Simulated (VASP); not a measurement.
Runs of VASP 6.6.1 on PtS3. The structure is that of space group Fm-3m (No. 225), or close to it. The cells are those of the table. 

| task | spin | cell | k mesh | gap on the mesh (eV) | pressure (GPa) | moment (μB) |
| --- | --- | --- | --- | --- | --- | --- |
| single point | collinear | a = 4.416 Å, angles 60.0°, 4 atoms | 4 × 4 × 4 | none | (b) | 0.05 |
| relaxation of cell and atoms | collinear | relaxed from a = 5.021 Å, angles 60.0°, 4 atoms | 4 × 4 × 4 | none | 0.1 | (a) |
| single point | collinear | a = 5.021 Å, angles 60.0°, 4 atoms | 4 × 4 × 4 | none | -17.0 | 1.39 |
| single point | off | a = 4.435 Å, angles 60.0°, 4 atoms | 12 × 12 × 12 | none | -0.2 | - |

Alike in all rows: level PBE; potentials or basis VASP PAW PBE potentials, release 64 (Pt, S); cutoff (eV) 500; smearing gaussian 0.1 eV.

Problem. Fill in the values left out.

Solution. (a) 0.00; (b) -0.3.

Caveats: some runs use coarse meshes; spin-orbit coupling is left out, which moves the levels of the heavy elements.

A k mesh can miss the band edges, and the runs leave out spin-orbit coupling on Pt.

A gap of «none» marks levels without a gap at the run's occupations.

Wall times with 4 atoms in the input: PBE single point (3 runs), 24 to 74 s each; PBE cell relaxation, 80 s. They ran on one MPI rank of Intel Xeon (Emerald Rapids) or Intel Xeon 8481C. Launch command: `mpirun -np 1 vasp_std > vasp.out`. This isn't a like-for-like benchmark. The hosts were shared with other jobs, which can slow a run.
